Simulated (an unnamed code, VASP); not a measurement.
# Two plane-wave programs on TiO

INCAR

```
  ALGO = Normal
  EDIFF = 1E-6
  ENCUT = 520
  GGA = PS
  ISIF = 2
  ISMEAR = 0
  LASPH = T
  LCHARG = F
  LREAL = F
  LWAVE = F
  NBANDS = 36
  NELM = 80
  PREC = Accurate
  SIGMA = 0.02
```

KPOINTS

```
k-points
0
Gamma
  12 12 12
```

POSCAR

```
TiO
1.0
    4.9890877720      0.0000000000      0.0000000000
   -2.4945438860      4.3206767523      0.0000000000
    0.0000000000      0.0000000000      2.8733134400
Ti O
3 3
Direct
    0.6666666667      0.3333333333      0.5000000000
    0.3333333333      0.6666666667      0.5000000000
    0.0000000000      0.0000000000      0.0000000000
    0.6055592400      0.6055592400      0.0000000000
    0.3944407600      0.0000000000      0.0000000000
    0.0000000000      0.3944407600      0.0000000000
```

Input for the unnamed code:

```yaml
crystal:
  lattice:
    - [4.989087772, 0.0, 0.0]
    - [-2.494543886, 4.3206767523, 0.0]
    - [0.0, 0.0, 2.87331344]
  atoms:
    - { symbol: Ti, position: [0.6666666667, 0.3333333333, 0.5] }
    - { symbol: Ti, position: [0.3333333333, 0.6666666667, 0.5] }
    - { symbol: Ti, position: [0.0, 0.0, 0.0] }
    - { symbol: O, position: [0.60555924, 0.60555924, 0.0] }
    - { symbol: O, position: [0.39444076, 0.0, 0.0] }
    - { symbol: O, position: [0.0, 0.39444076, 0.0] }
basis:
  ecutwfc: 420
kpoints:
  mp_grid: { grid: [12, 12, 12] }
hamiltonian:
  xc: pbesol
scf:
  occupations: { method: gaussian, width: 0.02 }
output:
  forces: true
  stress: true
  eigenvalues: true
```

Alike in both runs: task single point; functional PBEsol; k mesh 12 × 12 × 12; occupations gaussian, width 0.02 eV; no spin polarisation.

|  | VASP | unnamed code |
| --- | --- | --- |
| version | VASP 6.6.1 | unnamed code |
| potentials or method | VASP PAW PBE potentials, release 64 (Ti_sv, O) | scalar-relativistic, plane waves, PAW |
| plane-wave cutoff (eV) | 520 | 420 |
| valence electrons in the cell | 54 | 54 |

|  | VASP | unnamed code | unnamed code less VASP |
| --- | --- | --- | --- |
| gap on the k mesh at the Fermi level (eV) | none | none | - |
| pressure (GPa) | -5.0 | -5.8 | -0.73 |
| traceless stress, the component that is largest in VASP (GPa) | -1.34 | -1.28 | +0.057 |
| rms of the force components (eV/Å) | 0.007 | 0.011 | +0.0046 |

VASP's potentials were made for PBE, not for PBEsol. Atom by atom the forces differ by 0.005 eV/Å (rms over components). A gap of «none» marks a metal or a gap that the smearing closes. The functional is the same, so the differences come from potentials, cutoffs and numerics.

Time and hardware:

- unnamed code: 41 s of wall time on 1 thread of an Intel Xeon at 2.5 GHz (Skylake/Cascade Lake), started by `dft run input.yaml --threads 1 --pin off --max-ram 2560MiB --backend cpu --events-out ev --progress --plain --runs-dir out`.

Each time is that of a single run on a host shared with other jobs, which can slow it. A time includes anything else that the run computed. The unnamed code was a development build.
